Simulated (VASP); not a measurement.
Runs of VASP 6.6.1 on ZnSe. The structure is that of space group F-43m (No. 216), or close to it. The cells are those of the table. 

```tsv
task	level	cell	cutoff (eV)	smearing	gap on the mesh (eV)	pressure (GPa)
single point	r2SCAN	a = 4.187 Å, angles 60.0°, 2 atoms	520	gaussian 0.02 eV	1.32	-6.4
single point	PBEsol	a = 4.205 Å, angles 60.0°, 2 atoms	520	gaussian 0.02 eV	0.64	-7.2
single point	PBEsol	a = 3.882 Å, angles 60.0°, 2 atoms	520	gaussian 0.01 eV	1.56	(a)
relaxation of cell and atoms	PBEsol	relaxed to 6 GPa from a = 3.983 Å, angles 60.0°, 2 atoms	600	gaussian 0.01 eV	1.55	6.0
single point	PBEsol	a = 3.983 Å, angles 60.0°, 2 atoms	520	gaussian 0.02 eV	(c)	0.3
single point	r2SCAN	a = 4.018 Å, angles 60.0°, 2 atoms	520	gaussian 0.02 eV	(b)	-0.5
single point	PBEsol	a = 3.929, b = 3.957, c = 3.961 Å, angles 59.5, 60.2, 60.3°, 2 atoms	520	gaussian 0.02 eV	1.32	2.1
```

Alike in all rows: potentials or basis VASP PAW PBE potentials, release 64 (Zn, Se); no spin polarisation; k mesh 8 × 8 × 8.

Question: Estimate the missing entries.

Answer: (a) 6.3; (b) 1.83; (c) 1.24.

Caveats: the PAW data sets were made with another functional, which shifts forces and pressure a little; the cell stands under tension (at least some runs); the cell stands under pressure (at least some runs); the cell is relaxed towards a set pressure, so the run minimises the enthalpy, not the energy (at least some runs).

A k mesh can miss the band edges, and the runs leave out spin-orbit coupling on Se.

Wall times with 2 atoms in the input: PBEsol single point (4 runs), 18 to 92 s each; PBEsol cell relaxation, 69 s; r2SCAN single point (2 runs), 2.2 to 2.3 min each. They ran on one MPI rank of Intel Xeon 8259CL. Launch command: `mpirun -np 1 vasp_std > vasp.out`. Each time covers all that its run computed. The hosts were shared with other jobs, which can slow a run.
